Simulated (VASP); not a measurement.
# Si (Fd-3m) in VASP: single point with LDA

Aim: the single point of Si with LDA.

Everything below comes from runs of VASP 6.6.1. Logs are shortened: lines on timing, memory, paths and dates and some standing lists are left out, and cuts for length are marked.

**1. The cell of the first run**

It takes space group Fd-3m (No. 227, cubic). The conventional cell has a = 5.402 Å, b = 5.402 Å, c = 5.402 Å, α = 90.00°, β = 90.00°, γ = 90.00°. Within 3.1 Å of Si (site symmetry -43m) lie 4 Si at 2.34 Å.

**2. Single point, LDA**

The input, INCAR:

```
  ALGO = Normal
  EDIFF = 1E-6
  ENCUT = 500
  GGA_COMPAT = False
  ISIF = 2
  ISMEAR = 0
  LASPH = True
  LCHARG = False
  LREAL = False
  LWAVE = False
  NBANDS = 11
  NELM = 120
  PREC = Accurate
  SIGMA = 0.01
```

The input, KPOINTS:

```
k-points
0
Gamma
  10 10 10
```

The input, POSCAR:

```
Si
1.0
    0.0000000000      2.7009778463      2.7009778463
    2.7009778463      0.0000000000      2.7009778463
    2.7009778463      2.7009778463      0.0000000000
Si
2
Direct
    0.0000000000      0.0000000000      0.0000000000
    0.2500000000      0.2500000000      0.2500000000
```

Potentials or basis: VASP PAW LDA potentials, release 64 (Si).

Command:

```sh
> cat potpaw_LDA.64/Si/POTCAR > POTCAR
> mpirun -np 1 vasp_std > vasp.out
```

OUTCAR:

```text
EDIFF = 1E-6
   ENCUT = 500
   ISIF = 2
   ISMEAR = 0
   LASPH = True
   LREAL = False
   NELM = 120
   PREC = Accurate

 ion  position               nearest neighbor table
   1  0.000  0.000  0.000-   2 2.34   2 2.34   2 2.34   2 2.34
   2  0.250  0.250  0.250-   1 2.34   1 2.34   1 2.34   1 2.34

  LATTYP: Found a face centered cubic cell.
 ALAT       =     5.4019556926

  Lattice vectors:

 A1 = (   0.0000000000,   2.7009778463,   2.7009778463)
 A2 = (   2.7009778463,   0.0000000000,   2.7009778463)
 A3 = (   2.7009778463,   2.7009778463,   0.0000000000)

Analysis of symmetry for initial positions (statically):
=====================================================================
 Subroutine PRICEL returns:
 Original cell was already a primitive cell.

 Routine SETGRP: Setting up the symmetry group for a
 face centered cubic supercell.

 Subroutine GETGRP returns: Found 48 space group operations
 (whereof 24 operations were pure point group operations)
 out of a pool of 48 trial point group operations.

The static configuration has the point symmetry T_d .
 The point group associated with its full space group is O_h .

Analysis of symmetry for dynamics (positions and initial velocities):
=====================================================================
 Subroutine PRICEL returns:
 Original cell was already a primitive cell.

 Routine SETGRP: Setting up the symmetry group for a
 face centered cubic supercell.

 Subroutine GETGRP returns: Found 48 space group operations
 (whereof 24 operations were pure point group operations)
 out of a pool of 48 trial point group operations.

The dynamic configuration has the point symmetry T_d .
 The point group associated with its full space group is O_h .

 Subroutine INISYM returns: Found 48 space group operations
 (whereof 24 operations are pure point group operations),
 and found     1 'primitive' translations

----------------------------------------------------------------------------------------

                                     Primitive cell

  volume of cell :      39.4088

  direct lattice vectors                    reciprocal lattice vectors
     0.000000000  2.700977846  2.700977846    -0.185118142  0.185118142  0.185118142
     2.700977846  0.000000000  2.700977846     0.185118142 -0.185118142  0.185118142
     2.700977846  2.700977846  0.000000000     0.185118142  0.185118142 -0.185118142

  length of vectors
     3.819759502  3.819759502  3.819759502     0.320634027  0.320634027  0.320634027

  position of ions in fractional coordinates (direct lattice)
     0.000000000  0.000000000  0.000000000
     0.250000000  0.250000000  0.250000000

  ion indices of the primitive-cell ions
   primitive index   ion index
                 1           1
                 2           2

----------------------------------------------------------------------------------------

 KPOINTS: k-points

Automatic generation of k-mesh.
 Grid dimensions read from file:
 generate k-points for:   10   10   10

 Generating k-lattice:

  Cartesian coordinates                     Fractional coordinates (reciprocal lattice)
    -0.018511814  0.018511814  0.018511814     0.100000000  0.000000000  0.000000000
     0.018511814 -0.018511814  0.018511814     0.000000000  0.100000000  0.000000000
     0.018511814  0.018511814 -0.018511814     0.000000000  0.000000000  0.100000000

  Length of vectors
     0.032063403  0.032063403  0.032063403

  Shift w.r.t. Gamma in fractional coordinates (k-lattice)
     0.000000000  0.000000000  0.000000000

 Subroutine IBZKPT returns following result:
 ===========================================

 Found     47 irreducible k-points:

 Following reciprocal coordinates:
            Coordinates               Weight
  0.000000  0.000000  0.000000      1.000000
  0.100000  0.000000  0.000000      8.000000
  0.200000  0.000000  0.000000      8.000000
  0.300000  0.000000  0.000000      8.000000
  0.400000  0.000000  0.000000      8.000000
  0.500000  0.000000  0.000000      4.000000
[... 16 lines left out ...]
  0.300000  0.300000  0.000000      6.000000
  0.400000  0.300000  0.000000     24.000000
 [... further k-points ...]
   k-points           NKPTS =     47   k-points in BZ     NKDIM =     47   number of bands    NBANDS=     11
   number of dos      NEDOS =    301   number of ions     NIONS =      2
   total plane-waves  NPLWV =  21952
   dimension x,y,z NGX =    28 NGY =   28 NGZ =   28
   dimension x,y,z NGXF=    56 NGYF=   56 NGZF=   56
   ions per type =               2
   NGX,Y,Z   is equivalent  to a cutoff of  12.19, 12.19, 12.19 a.u.
   NGXF,Y,Z  is equivalent  to a cutoff of  24.37, 24.37, 24.37 a.u.
 SYSTEM =  unknown system
   PREC   = accura    normal or accurate (medium, high low for compatibility)
   ISTART =      0    job   : 0-new  1-cont  2-samecut
   ICHARG =      2    charge: 1-file 2-atom 10-const
   ISPIN  =      1    spin polarized calculation?
   LNONCOLLINEAR =      F non collinear calculations
   LSORBIT =      F    spin-orbit coupling
   LASPH  =      T    aspherical Exc in radial PAW
   ENCUT  =  500.0 eV  36.75 Ry    6.06 a.u.   6.96  6.96  6.96*2*pi/ulx,y,z
   NELM   =    120;   NELMIN=  2; NELMDL= -5     # of ELM steps
   EDIFF  = 0.1E-05   stopping-criterion for ELM
   LREAL  =      F    real-space projection
   EDIFFG = 0.1E-04   stopping-criterion for IOM
   NSW    =      0    number of steps for IOM
   IBRION =     -1    ionic relax: 0-MD 1-quasi-New 2-CG
   NFREE  =      0    steps in history (QN), initial steepest desc. (CG)
   ISIF   =      2    stress and relaxation
   ISYM   =      2    0-nonsym 1-usesym 2-fastsym
   POTIM  = 0.5000    time-step for ionic-motion
   TEBEG  =    0.0;   TEEND  =   0.0 temperature during run
   PSTRESS=    0.0 pullay stress
   NELECT =       8.0000    total number of electrons
   NUPDOWN=      -1.0000    fix difference up-down
   EMIN   =  10.00;   EMAX   =-10.00  energy-range for DOS
   EFERMI =   0.00;   METHOD = LEGACY
   ISMEAR =     0;   SIGMA  =   0.01  broadening in eV -4-tet -1-fermi 0-gaus
   EFERMI_NEDOS =   21; number of points for ismear=-14 and -15
   IALGO  =     38    algorithm
   IMIX   =      4    mixing-type and parameters
     AMIX     =   0.40;   BMIX     =  1.00
     AMIX_MAG =   1.60;   BMIX_MAG =  1.00
  volume/ion in A,a.u.               =      19.70       132.97
  Fermi-wavevector in a.u.,A,eV,Ry     =   0.962145  1.818190 12.595223  0.925723
  Thomas-Fermi vector in A             =   2.091578
   LORBIT       =      0    0 simple, 1 ext, 2 COOP (PROOUT), +10 PAW based schemes
   GGA     = CA    functional components
   LHFCALC =     F    Hartree Fock is set to
   AEXX    =    0.0000 exact exchange contribution
   IVDW    =     0    specifies the selected vdW correction
   LEPSILON=     F    determine dielectric tensor
   LRPA    =     F    only Hartree local field effects (RPA)
 non-spin polarized calculation
 Gauss-broadening in eV      SIGMA  =   0.01
  energy-cutoff  :      500.00
  volume of cell :       39.41
 maximum number of plane-waves:      1012
   NGX = 13   NGY = 13   NGZ = 13

 number of electron       8.0000001 magnetization

 Free energy of the ion-electron system (eV)
  ---------------------------------------------------
  ext. energy  EPLUGINS =         0.00000000
  ---------------------------------------------------
  free energy    TOTEN  =       -11.91904445 eV

  energy without entropy =      -11.91904445  energy(sigma->0) =      -11.91904445

 E-fermi :   6.0024     XC(G=0):  -9.6656

 val. band max:        5.9334797088   @ k =   0.0000   0.0000   0.0000
 cond. band min:       6.3859853429   @ k =   0.4000   0.4000   0.0000
 fundamental gap:      0.4525056341
 Fermi energy:         6.0023693611

 k-point     1 :       0.0000    0.0000    0.0000
  band No.  band energies     occupation
      1      -6.1331      2.00000
      2       5.9335      2.00000
      3       5.9335      2.00000
      4       5.9335      2.00000
      5       8.4643      0.00000
      6       8.4643      0.00000
      7       8.4643      0.00000
      8       9.3257      0.00000
      9      13.6694      0.00000
     10      13.6694      0.00000
     11      13.6788      0.00000

 k-point     2 :       0.1000    0.0000    0.0000
  band No.  band energies     occupation
      1      -6.0004      2.00000
      2       4.7746      2.00000
      3       5.7312      2.00000
      4       5.7312      2.00000
      5       8.4757      0.00000
      6       8.7612      0.00000
      7       8.7612      0.00000
      8      10.2386      0.00000
      9      13.2906      0.00000
     10      13.2906      0.00000
     11      14.2359      0.00000

 k-point     3 :       0.2000    0.0000    0.0000
  band No.  band energies     occupation
      1      -5.6082      2.00000
      2       2.8908      2.00000
      3       5.3458      2.00000
      4       5.3458      2.00000
      5       8.1127      0.00000
      6       9.2714      0.00000
      7       9.2714      0.00000
      8      11.9805      0.00000
      9      12.9574      0.00000
     10      12.9574      0.00000
     11      14.9142      0.00000

 k-point     4 :       0.3000    0.0000    0.0000
  band No.  band energies     occupation
      1      -4.9828      2.00000
      2       1.0825      2.00000
      3       5.0089      2.00000
      4       5.0089      2.00000
      5       7.7448      0.00000
      6       9.4298      0.00000
      7       9.4298      0.00000
      8      13.4967      0.00000
      9      13.5078      0.00000
     10      13.5078      0.00000
     11      14.7144      0.00000

 k-point     5 :       0.4000    0.0000    0.0000
  band No.  band energies     occupation
      1      -4.2201      2.00000
      2      -0.4169      2.00000
      3       4.7962      2.00000
      4       4.7962      2.00000
      5       7.5028      0.00000
      6       9.2991      0.00000
      7       9.2991      0.00000
      8      13.5954      0.00000
      9      14.9143      0.00000
     10      14.9143      0.00000
     11      15.9742      0.00000
[... 211 lines left out ...]
 k-point    21 :      -0.3000    0.2000    0.0000
  band No.  band energies     occupation
      1      -4.0328      2.00000
      2       0.1712      2.00000
      3       2.4067      2.00000
      4       4.6015      2.00000
      5       8.3194      0.00000
      6      10.4374      0.00000
      7      10.4924      0.00000
      8      12.6068      0.00000
      9      12.7164      0.00000
     10      15.4477      0.00000
     11      17.7867      0.00000

 k-point    22 :      -0.2000    0.2000    0.0000
  band No.  band energies     occupation
      1      -4.7640      2.00000
      2       1.4302      2.00000
      3       2.8613      2.00000
      4       5.0806      2.00000
      5       8.7846      0.00000
      6       9.9043      0.00000
      7      10.1913      0.00000
      8      11.6249      0.00000
      9      11.9972      0.00000
     10      16.5585      0.00000
     11      16.7485      0.00000

 k-point    23 :       0.3000    0.3000    0.0000
  band No.  band energies     occupation
      1      -4.5622      2.00000
      2       1.5067      2.00000
      3       3.6681      2.00000
      4       3.6681      2.00000
      5       6.6828      0.00000
      6       8.2299      0.00000
      7      12.5834      0.00000
      8      12.5834      0.00000
      9      15.0833      0.00000
     10      15.4236      0.00000
     11      18.2751      0.00000

 k-point    24 :       0.4000    0.3000    0.0000
  band No.  band energies     occupation
      1      -3.9401      2.00000
      2       0.4912      2.00000
      3       3.0192      2.00000
      4       3.4615      2.00000
      5       6.8709      0.00000
      6       8.0652      0.00000
      7      12.8832      0.00000
      8      12.9985      0.00000
      9      16.4391      0.00000
     10      16.7242      0.00000
     11      18.0319      0.00000

 [... further k-points ...]

------------------------ aborting loop because EDIFF is reached ----------------------------------------

  FORCE on cell =-STRESS in cart. coord.  units (eV):
  Direction    XX          YY          ZZ          XY          YZ          ZX
  --------------------------------------------------------------------------------------
  -------------------------------------------------------------------------------------
  Total        0.0114640      0.0114640      0.0114640      0.0000000      0.0000000      0.0000000
  in kB        0.4660746      0.4660746      0.4660746      0.0000000      0.0000000      0.0000000
  external PRESSURE =       0.4660746 kB  Pullay stress =       0.0000000 kB

 VOLUME and BASIS-vectors are now :
 -----------------------------------------------------------------------------
  energy-cutoff  :      500.00
  volume of cell :       39.41
      direct lattice vectors                 reciprocal lattice vectors
     0.000000000  2.700977846  2.700977846    -0.185118142  0.185118142  0.185118142
     2.700977846  0.000000000  2.700977846     0.185118142 -0.185118142  0.185118142
     2.700977846  2.700977846  0.000000000     0.185118142  0.185118142 -0.185118142

 POSITION                                       TOTAL-FORCE (eV/Angst)
 -----------------------------------------------------------------------------------
      0.00000      0.00000      0.00000         0.000000      0.000000      0.000000
      1.35049      1.35049      1.35049        -0.000000     -0.000000     -0.000000
 -----------------------------------------------------------------------------------
    total drift:                                0.000000      0.000000     -0.000000

  FREE ENERGIE OF THE ION-ELECTRON SYSTEM (eV)
  ---------------------------------------------------
  free  energy   TOTEN  =       -11.9190444544 eV

  energy  without entropy=      -11.9190444544  energy(sigma->0) =      -11.91904445
```

Wall time 12 s (1 thread of AMD EPYC 7R13 (Zen 3), shared host); peak memory 0.11 GiB.

Results:

* Free energy: -11.9190 eV
* Pressure: 0.0 GPa
* Band gap on the k mesh: 0.45 eV (least direct gap 2.53 eV)

Levels at points of the mesh, in eV from the valence-band top:
```
           k point  band 2  band 3  band 4  band 5  band 6  band 7
(0.00, 0.00, 0.00)    0.00    0.00    0.00    2.53    2.53    2.53
(0.50, 0.00, 0.00)   -7.07   -1.21   -1.21    1.49    3.29    3.29
(0.50, 0.50, 0.00)   -7.87   -2.89   -2.89    0.57    0.57   10.11
```
